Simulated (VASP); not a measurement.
# Al2Cu (P4/mmm) in VASP: further runs

The runs below take Al2Cu through single point, with r2SCAN.

Everything below comes from runs of VASP 6.6.1. Logs are shortened: lines on timing, memory, paths and dates and some standing lists are left out, and cuts for length are marked.

### Step 1. The cell of the first run

It takes space group P4/mmm (No. 123, tetragonal). The conventional cell has a = 3.965 Å, b = 3.965 Å, c = 2.894 Å, α = 90.00°, β = 90.00°, γ = 90.00°. Within 3.2 Å of Al (site symmetry mmm) lie 4 Cu at 2.45 Å and 6 Al at 2.80 to 2.89 Å. Within 3.2 Å of Cu (site symmetry 4/mmm) lie 8 Al at 2.45 Å and 2 Cu at 2.89 Å.

### Step 2. Single point, r2SCAN (strain -0.030 along x and y, +0.015 along z)

Input file POSCAR:

```
Al2Cu
1.0
    3.9653874331      0.0000000000      0.0000000000
    0.0000000000      3.9653874331      0.0000000000
    0.0000000000      0.0000000000      2.8940952748
Al Cu
2 1
Direct
    0.5000000000      0.0000000000      0.5000000000
    0.0000000000      0.5000000000      0.5000000000
    0.0000000000      0.0000000000      0.0000000000
```

Input file INCAR.step1:

```
SYSTEM = Al2Cu
ALGO = Normal
EDIFF = 1E-4
ENCUT = 520
GGA = PE
ISMEAR = 0
LASPH = .True.
LCHARG = .False.
LREAL = .False.
LWAVE = .True.
NBANDS = 16
NELM = 100
PREC = Accurate
SIGMA = 0.15
```

Input file INCAR.step2:

```
SYSTEM = Al2Cu
ALGO = Normal
EDIFF = 1E-6
ENCUT = 520
ISIF = 2
ISMEAR = 0
ISTART = 1
LASPH = .True.
LCHARG = .False.
LMIXTAU = .True.
LREAL = .False.
LWAVE = .False.
METAGGA = R2SCAN
NBANDS = 16
NELM = 100
PREC = Accurate
SIGMA = 0.15
```

Input file KPOINTS:

```
k-points
0
Gamma
  12 12 16
  0 0 0
```

Potentials or basis: VASP PAW PBE potentials, release 64 (Al, Cu).

Launch:

```console
cat potpaw_PBE.64/Al/POTCAR potpaw_PBE.64/Cu/POTCAR > POTCAR
cp INCAR.step1 INCAR
mpirun -np 1 vasp_std > vasp.out
cp INCAR.step2 INCAR
mpirun -np 1 vasp_std > vasp.out
```

OUTCAR:

```text
SYSTEM = Al2Cu
   EDIFF = 1E-6
   ENCUT = 520
   ISIF = 2
   ISMEAR = 0
   ISTART = 1
   LASPH = .True.
   LREAL = .False.
   METAGGA = R2SCAN
   NELM = 100
   PREC = Accurate

 ion  position               nearest neighbor table
   1  0.500  0.000  0.500-   3 2.45   3 2.45   3 2.45   3 2.45   2 2.80   2 2.80   2 2.80   2 2.80

   2  0.000  0.500  0.500-   3 2.45   3 2.45   3 2.45   3 2.45   1 2.80   1 2.80   1 2.80   1 2.80

   3  0.000  0.000  0.000-   1 2.45   2 2.45   1 2.45   2 2.45   2 2.45   2 2.45   1 2.45   1 2.45

  LATTYP: Found a simple tetragonal cell.
 ALAT       =     3.9653874331
 C/A-ratio  =     0.7298392209

  Lattice vectors:

 A1 = (   3.9653874331,   0.0000000000,   0.0000000000)
 A2 = (   0.0000000000,   3.9653874331,   0.0000000000)
 A3 = (   0.0000000000,   0.0000000000,   2.8940952748)

Analysis of symmetry for initial positions (statically):
=====================================================================
 Subroutine PRICEL returns:
 Original cell was already a primitive cell.

 Routine SETGRP: Setting up the symmetry group for a
 simple tetragonal supercell.

 Subroutine GETGRP returns: Found 16 space group operations
 (whereof 16 operations were pure point group operations)
 out of a pool of 16 trial point group operations.

The static configuration has the point symmetry D_4h.

Analysis of symmetry for dynamics (positions and initial velocities):
=====================================================================
 Subroutine PRICEL returns:
 Original cell was already a primitive cell.

 Routine SETGRP: Setting up the symmetry group for a
 simple tetragonal supercell.

 Subroutine GETGRP returns: Found 16 space group operations
 (whereof 16 operations were pure point group operations)
 out of a pool of 16 trial point group operations.

The dynamic configuration has the point symmetry D_4h.

 Subroutine INISYM returns: Found 16 space group operations
 (whereof 16 operations are pure point group operations),
 and found     1 'primitive' translations

----------------------------------------------------------------------------------------

                                     Primitive cell

  volume of cell :      45.5076

  direct lattice vectors                    reciprocal lattice vectors
     3.965387433  0.000000000  0.000000000     0.252182168  0.000000000  0.000000000
     0.000000000  3.965387433  0.000000000     0.000000000  0.252182168  0.000000000
     0.000000000  0.000000000  2.894095275     0.000000000  0.000000000  0.345531126

  length of vectors
[... 88 lines left out ...]
   IBRION =     -1    ionic relax: 0-MD 1-quasi-New 2-CG
   NFREE  =      0    steps in history (QN), initial steepest desc. (CG)
   ISIF   =      2    stress and relaxation
   ISYM   =      2    0-nonsym 1-usesym 2-fastsym
   POTIM  = 0.5000    time-step for ionic-motion
   TEBEG  =    0.0;   TEEND  =   0.0 temperature during run
   PSTRESS=    0.0 pullay stress
   NELECT =      17.0000    total number of electrons
   NUPDOWN=      -1.0000    fix difference up-down
   EMIN   =  10.00;   EMAX   =-10.00  energy-range for DOS
   EFERMI =   0.00;   METHOD = LEGACY
   ISMEAR =     0;   SIGMA  =   0.15  broadening in eV -4-tet -1-fermi 0-gaus
   EFERMI_NEDOS =   21; number of points for ismear=-14 and -15
   IALGO  =     38    algorithm
   IMIX   =      4    mixing-type and parameters
     AMIX     =   0.40;   BMIX     =  1.00
     AMIX_MAG =   1.60;   BMIX_MAG =  1.00
  volume/ion in A,a.u.               =      15.17       102.37
  Fermi-wavevector in a.u.,A,eV,Ry     =   1.179043  2.228069 18.914047  1.390143
  Thomas-Fermi vector in A             =   2.315361
   LORBIT       =      0    0 simple, 1 ext, 2 COOP (PROOUT), +10 PAW based schemes
   METAGGA = R2SCAN    functional components
   LHFCALC =     F    Hartree Fock is set to
   AEXX    =    0.0000 exact exchange contribution
   IVDW    =     0    specifies the selected vdW correction
   LEPSILON=     F    determine dielectric tensor
   LRPA    =     F    only Hartree local field effects (RPA)
 non-spin polarized calculation
 Gauss-broadening in eV      SIGMA  =   0.15
  energy-cutoff  :      520.00
  volume of cell :       45.51
 maximum number of plane-waves:      1246
 NGX is ok and might be reduce to    30

 number of electron      17.0000021 magnetization

 Free energy of the ion-electron system (eV)
  ---------------------------------------------------
  ext. energy  EPLUGINS =         0.00000000
  ---------------------------------------------------
  free energy    TOTEN  =       -24.35950874 eV

  energy without entropy =      -24.35056606  energy(sigma->0) =      -24.35503740

 E-fermi :   7.7057     XC(G=0): -11.4271

 val. band max:        7.7045141406   @ k =   0.3333   0.2500   0.1875
 cond. band min:       7.7159243043   @ k =   0.5000   0.1667   0.1875
 fundamental gap:      0.0114101637
 Fermi energy:         7.7057173198

 k-point     1 :       0.0000    0.0000    0.0000
  band No.  band energies     occupation
      1      -3.7647      2.00000
      2       2.0179      2.00000
      3       2.4030      2.00000
      4       3.1574      2.00000
      5       3.3246      2.00000
      6       3.3246      2.00000
[... 433 lines left out ...]
      3       1.7036      2.00000
      4       2.4763      2.00000
      5       3.1836      2.00000
      6       3.2916      2.00000
[... 8 lines left out ...]
     15      18.4891      0.00000
     16      19.7622      0.00000

 [... further k-points ...]

------------------------ aborting loop because EDIFF is reached ----------------------------------------

  FORCE on cell =-STRESS in cart. coord.  units (eV):
  Direction    XX          YY          ZZ          XY          YZ          ZX
  --------------------------------------------------------------------------------------
  -------------------------------------------------------------------------------------
  Total        1.9741041      1.9741041      0.4422356      0.0000000     -0.0000000      0.0000000
  in kB       69.5018808     69.5018808     15.5696978      0.0000000     -0.0000000      0.0000000
  external PRESSURE =      51.5244864 kB  Pullay stress =       0.0000000 kB

 VOLUME and BASIS-vectors are now :
 -----------------------------------------------------------------------------
  energy-cutoff  :      520.00
  volume of cell :       45.51
      direct lattice vectors                 reciprocal lattice vectors
     3.965387433  0.000000000  0.000000000     0.252182168  0.000000000  0.000000000
     0.000000000  3.965387433  0.000000000     0.000000000  0.252182168  0.000000000
     0.000000000  0.000000000  2.894095275     0.000000000  0.000000000  0.345531126

 POSITION                                       TOTAL-FORCE (eV/Angst)
 -----------------------------------------------------------------------------------
      1.98269      0.00000      1.44705         0.000000      0.000000      0.000000
      0.00000      1.98269      1.44705         0.000000      0.000000      0.000000
      0.00000      0.00000      0.00000         0.000000      0.000000      0.000000
 -----------------------------------------------------------------------------------
    total drift:                                0.000000      0.000000      0.000000

  FREE ENERGIE OF THE ION-ELECTRON SYSTEM (eV)
  ---------------------------------------------------
  free  energy   TOTEN  =       -24.3595087372 eV

  energy  without entropy=      -24.3505660647  energy(sigma->0) =      -24.35503740
```

OUTCAR.step1:

```text
SYSTEM = Al2Cu
   EDIFF = 1E-4
   ENCUT = 520
   GGA = PE
   ISMEAR = 0
[... 685 lines left out ...]
      1.98269      0.00000      1.44705         0.000000      0.000000      0.000000
      0.00000      1.98269      1.44705         0.000000      0.000000      0.000000
      0.00000      0.00000      0.00000         0.000000      0.000000      0.000000
 -----------------------------------------------------------------------------------
    total drift:                                0.000000      0.000000      0.000000

  FREE ENERGIE OF THE ION-ELECTRON SYSTEM (eV)
  ---------------------------------------------------
  free  energy   TOTEN  =       -11.1943174820 eV

  energy  without entropy=      -11.1846504382  energy(sigma->0) =      -11.18948396
```

Wall time 7.7 min (1 thread of Intel Xeon Platinum 8488C (Sapphire Rapids), shared host); peak memory 0.3 GiB.

Results:

- Free energy: -24.3595 eV
- Pressure: 5.2 GPa
- Band gap on the k mesh: zero (an odd number of electrons rules out a gap without spin polarisation)

Levels at points of the mesh, in eV from the Fermi level:
| k point | band 7 | band 8 | band 9 | band 10 | band 11 | band 12 |
| --- | --- | --- | --- | --- | --- | --- |
| (0.00, 0.00, 0.00) | -2.44 | -2.44 | 0.72 | 1.22 | 5.93 | 7.39 |
| (0.50, 0.00, 0.00) | -4.37 | -0.92 | 1.97 | 2.32 | 2.84 | 7.50 |
| (0.50, 0.50, 0.00) | -4.41 | -4.41 | -2.56 | 9.22 | 9.22 | 9.45 |
| (0.00, 0.00, 0.50) | -3.32 | 2.81 | 2.81 | 2.98 | 2.98 | 3.22 |
| (0.50, 0.00, 0.50) | -3.39 | -2.76 | -1.85 | 4.06 | 4.44 | 4.82 |
| (0.50, 0.50, 0.50) | -2.44 | -2.44 | -1.28 | -0.98 | 0.26 | 0.26 |

Caveat: the cell differs from its parent crystal (strain -0.030 along x and y, +0.015 along z); the stress differs along the axes, from 2 to 7 GPa; the PAW data sets were made with another functional, which shifts forces and pressure a little.

### Step 3. Single point, r2SCAN (strain -0.015 along x and y, -0.015 along z)

Input file POSCAR:

```
Al2Cu
1.0
    4.0267078573      0.0000000000      0.0000000000
    0.0000000000      4.0267078573      0.0000000000
    0.0000000000      0.0000000000      2.8085555130
Al Cu
2 1
Direct
    0.5000000000      0.0000000000      0.5000000000
    0.0000000000      0.5000000000      0.5000000000
    0.0000000000      0.0000000000      0.0000000000
```

Input file INCAR.step1:

```
ALGO     = Normal         # electronic algorithm
EDIFF    = 1E-4           # SCF threshold, eV
ENCUT    = 520            # plane-wave cutoff, eV
GGA      = PE             # functional
ISMEAR   = 0              # smearing method
LASPH    = True           # aspherical terms in the spheres
LCHARG   = False          # write CHGCAR
LREAL    = False          # projectors in reciprocal space
LWAVE    = True           # write WAVECAR
NBANDS   = 16             # bands
NELM     = 80             # most SCF steps
PREC     = Accurate       # precision mode
SIGMA    = 0.15           # smearing width, eV
```

Input file INCAR.step2:

```
ALGO     = Normal         # electronic algorithm
EDIFF    = 1E-7           # SCF threshold, eV
ENCUT    = 520            # plane-wave cutoff, eV
ISIF     = 2              # what is computed and relaxed
ISMEAR   = 0              # smearing method
ISTART   = 1            
LASPH    = True           # aspherical terms in the spheres
LCHARG   = False          # write CHGCAR
LMIXTAU  = True         
LREAL    = False          # projectors in reciprocal space
LWAVE    = False          # write WAVECAR
METAGGA  = R2SCAN         # meta-GGA
NBANDS   = 16             # bands
NELM     = 80             # most SCF steps
PREC     = Accurate       # precision mode
SIGMA    = 0.15           # smearing width, eV
```

Input file KPOINTS:

```
k-points
0
Gamma
  12 12 16
```

Potentials or basis: VASP PAW PBE potentials, release 64 (Al, Cu).

Launch:

```console
cat potpaw_PBE.64/Al/POTCAR potpaw_PBE.64/Cu/POTCAR > POTCAR
cp INCAR.step1 INCAR
mpirun -np 1 vasp_std > vasp.out
cp INCAR.step2 INCAR
mpirun -np 1 vasp_std > vasp.out
```

OUTCAR:

```text
EDIFF = 1E-7
   ENCUT = 520
   ISIF = 2
   ISMEAR = 0
   ISTART = 1
   LASPH = True
   LREAL = False
   METAGGA = R2SCAN
   NELM = 80
   PREC = Accurate

 ion  position               nearest neighbor table
   1  0.500  0.000  0.500-   3 2.45   3 2.45   3 2.45   3 2.45   2 2.85   2 2.85   2 2.85   2 2.85

   2  0.000  0.500  0.500-   3 2.45   3 2.45   3 2.45   3 2.45   1 2.85   1 2.85   1 2.85   1 2.85

   3  0.000  0.000  0.000-   1 2.45   2 2.45   1 2.45   2 2.45   2 2.45   2 2.45   1 2.45   1 2.45

  LATTYP: Found a simple tetragonal cell.
 ALAT       =     4.0267078573
 C/A-ratio  =     0.6974818170

  Lattice vectors:

 A1 = (   4.0267078573,   0.0000000000,   0.0000000000)
 A2 = (   0.0000000000,   4.0267078573,   0.0000000000)
 A3 = (   0.0000000000,   0.0000000000,   2.8085555130)

Analysis of symmetry for initial positions (statically):
=====================================================================
 Subroutine PRICEL returns:
 Original cell was already a primitive cell.

[... 171 lines left out ...]

 E-fermi :   7.7709     XC(G=0): -11.4211

 val. band max:        7.7516832186   @ k =   0.1667   0.1667   0.4375
 cond. band min:       7.7718228429   @ k =   0.5000   0.0833   0.3125
 fundamental gap:      0.0201396243
 Fermi energy:         7.7709369818

 k-point     1 :       0.0000    0.0000    0.0000
  band No.  band energies     occupation
      1      -3.7760      2.00000
      2       1.8808      2.00000
      3       2.3485      2.00000
      4       3.0908      2.00000
      5       3.3765      2.00000
      6       3.3765      2.00000
[... 433 lines left out ...]
      3       1.5674      2.00000
      4       2.3874      2.00000
      5       3.0878      2.00000
      6       3.3550      2.00000
[... 8 lines left out ...]
     15      19.4131      0.00000
     16      20.2623      0.00000

 [... further k-points ...]

------------------------ aborting loop because EDIFF is reached ----------------------------------------

  FORCE on cell =-STRESS in cart. coord.  units (eV):
  Direction    XX          YY          ZZ          XY          YZ          ZX
  --------------------------------------------------------------------------------------
  -------------------------------------------------------------------------------------
  Total        1.4914710      1.4914710      1.2738741      0.0000000     -0.0000000      0.0000000
  in kB       52.4737551     52.4737551     44.8181410      0.0000000     -0.0000000      0.0000000
  external PRESSURE =      49.9218837 kB  Pullay stress =       0.0000000 kB

 VOLUME and BASIS-vectors are now :
 -----------------------------------------------------------------------------
  energy-cutoff  :      520.00
  volume of cell :       45.54
      direct lattice vectors                 reciprocal lattice vectors
     4.026707857  0.000000000  0.000000000     0.248341830  0.000000000  0.000000000
     0.000000000  4.026707857  0.000000000     0.000000000  0.248341830  0.000000000
     0.000000000  0.000000000  2.808555513     0.000000000  0.000000000  0.356054917

 POSITION                                       TOTAL-FORCE (eV/Angst)
 -----------------------------------------------------------------------------------
      2.01335      0.00000      1.40428         0.000000      0.000000      0.000000
      0.00000      2.01335      1.40428         0.000000      0.000000      0.000000
      0.00000      0.00000      0.00000         0.000000      0.000000      0.000000
 -----------------------------------------------------------------------------------
    total drift:                                0.000000      0.000000      0.000000

  FREE ENERGIE OF THE ION-ELECTRON SYSTEM (eV)
  ---------------------------------------------------
  free  energy   TOTEN  =       -24.3894152563 eV

  energy  without entropy=      -24.3816684135  energy(sigma->0) =      -24.38554183
```

OSZICAR.step1:

```text
N       E                     dE             d eps       ncg     rms          rms(c)
DAV:   1     0.627736045985E+02    0.62774E+02   -0.69737E+03  8136   0.113E+03
DAV:   2    -0.107146256981E+02   -0.73488E+02   -0.65160E+02  8576   0.205E+02
DAV:   3    -0.134020685986E+02   -0.26874E+01   -0.26304E+01 10928   0.437E+01
DAV:   4    -0.134605796115E+02   -0.58511E-01   -0.58491E-01  9720   0.553E+00
DAV:   5    -0.134635801487E+02   -0.30005E-02   -0.30005E-02 12896   0.141E+00    0.140E+01
DAV:   6    -0.149686147842E+02   -0.15050E+01   -0.33756E+01  9328   0.203E+02    0.111E+01
DAV:   7    -0.113280554772E+02    0.36406E+01   -0.92006E+00 10160   0.837E+01    0.186E+00
DAV:   8    -0.112893293970E+02    0.38726E-01   -0.11999E+00 12104   0.315E+01    0.224E+00
DAV:   9    -0.112167053662E+02    0.72624E-01   -0.23881E-01 10312   0.163E+01    0.205E-01
DAV:  10    -0.112191737159E+02   -0.24683E-02   -0.14646E-02 12920   0.305E+00    0.282E-01
DAV:  11    -0.112179754068E+02    0.11983E-02   -0.80836E-03 10848   0.324E+00    0.122E-01
DAV:  12    -0.112176760310E+02    0.29938E-03   -0.78010E-04 11752   0.884E-01    0.272E-02
DAV:  13    -0.112176634679E+02    0.12563E-04   -0.23476E-05  5208   0.133E-01
   1 F= -.11217663E+02 E0= -.11213471E+02  d E =-.838467E-02
```

Wall time 9.5 min (1 thread of Intel Xeon Platinum 8488C (Sapphire Rapids), shared host); peak memory 0.3 GiB.

Results:

```
Free energy            : -24.3894 eV
Pressure               : 5.0 GPa
Band gap on the k mesh : zero (an odd number of electrons rules out a gap without spin polarisation)
```

Levels at points of the mesh, in eV from the Fermi level:
```tsv
k point	band 5	band 6	band 7	band 8	band 9	band 10	band 11	band 12	band 13	band 14
(0.00, 0.00, 0.00)	-4.39	-4.39	-2.74	-2.74	0.25	0.99	6.91	6.91	7.02	7.43
(0.50, 0.00, 0.00)	-4.73	-4.42	-4.39	-1.30	1.68	1.97	2.33	8.51	9.08	10.27
(0.50, 0.50, 0.00)	-4.76	-4.63	-4.42	-4.42	-2.66	9.12	9.12	10.40	11.08	11.47
(0.00, 0.00, 0.50)	-5.22	-4.46	-3.21	2.80	2.82	2.82	2.91	2.91	3.32	5.11
(0.50, 0.00, 0.50)	-4.56	-4.52	-3.44	-2.62	-1.68	4.12	4.21	4.87	6.02	6.73
(0.50, 0.50, 0.50)	-4.29	-3.86	-2.57	-2.57	-0.99	-0.81	0.37	0.37	2.64	13.24
```

Caveat: the cell differs from its parent crystal (strain -0.015 along x and y, -0.015 along z); the cell stands under pressure; the PAW data sets were made with another functional, which shifts forces and pressure a little.

[end of part 1 of 2]

The gap in the log of VASP goes by the Fermi energy; the results here count the filled bands.